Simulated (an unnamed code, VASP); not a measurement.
**One calculation of LiHF2, two programs**

The input INCAR:

```
PREC = Accurate
ENCUT = 520
EDIFF = 1E-6
ISMEAR = -1
SIGMA = 0.03
LREAL = F
LASPH = T
NELM = 100
ALGO = Normal
ISIF = 2
LWAVE = F
LCHARG = F
GGA = CA
NBANDS = 17
```

File KPOINTS:

```
Automatic mesh
0
Gamma
  8 8 8
```

The input POSCAR:

```
LiHF2
1.0
    1.4669835874      0.8469633691      4.3666887241
   -1.4669835874      0.8469633691      4.3666887241
    0.0000000000     -1.6939267382      4.3666887241
Li H F
1 1 2
Direct
    0.0000000000      0.0000000000      0.0000000000
    0.5052018872      0.5052018872      0.5052018872
    0.4080999928      0.4080999928      0.4080999928
    0.5866981200      0.5866981200      0.5866981200
```

Input for the unnamed code:

```yaml
crystal:
  lattice:
    - [1.4669835874, 0.8469633691, 4.3666887241]
    - [-1.4669835874, 0.8469633691, 4.3666887241]
    - [0.0, -1.6939267382, 4.3666887241]
  atoms:
    - { symbol: Li, position: [0.0, 0.0, 0.0] }
    - { symbol: H, position: [0.5052018872, 0.5052018872, 0.5052018872] }
    - { symbol: F, position: [0.4080999928, 0.4080999928, 0.4080999928] }
    - { symbol: F, position: [0.58669812, 0.58669812, 0.58669812] }
kpoints:
  mp_grid: { grid: [8, 8, 8] }
scf:
  occupations: { method: fermi_dirac, width: 0.03 }
hamiltonian:
  xc: lda
  pseudopotentials: { kind: all_electron, lapw: { basis_error: 0.001 } }
output:
  forces: true
  stress: true
  eigenvalues: true
  populations: true
```

Change from the starting cell: shortest bond scaled by 1.12, LAPW.

Alike in both runs: task single point; functional LDA; k mesh 8 × 8 × 8; occupations fermi-dirac, width 0.03 eV; no spin polarisation.

|  | VASP | unnamed code |
| --- | --- | --- |
| version | VASP 6.6.1 | unnamed code |
| potentials or method | VASP PAW LDA potentials, release 64 (Li_sv, H, F), cutoff 520 eV | all-electron LAPW, scalar-relativistic |

The unnamed code gave:

```
gap on the k mesh at the Fermi level (eV) : 7.65
rms of the force components (eV/Å)        : 0.322
```

What did VASP give for the same quantities?

gap on the k mesh at the Fermi level (eV): 7.62; rms of the force components (eV/Å): 0.339.

LDA's correlation is that of Perdew and Zunger in VASP and of Perdew and Wang (1992) in the unnamed code. Atom by atom the forces differ by 0.050 eV/Å (rms over components). The unnamed code ran all-electron here, and VASP with PAW potentials.

Noted on VASP's run: the cutoff is short for stress, so the pressure is rough.

Cost of the runs:

|  | unnamed code | VASP |
| --- | --- | --- |
| wall time | 101 s | not given |
| run on | 1 thread | 1 core |
| processor | Arm Neoverse N1 | Intel Xeon Platinum 8259CL (Skylake/Cascade Lake) |
| launch command | `dft run input.yaml --threads 1 --pin off --max-ram 3072MiB --backend cpu --events-out ev --progress --plain --runs-dir out` | `mpirun -np 1 vasp_std > vasp.out` |

Each time is that of a single run on a host shared with other jobs, which can slow it. A time includes anything else that the run computed. The unnamed code was a development build.
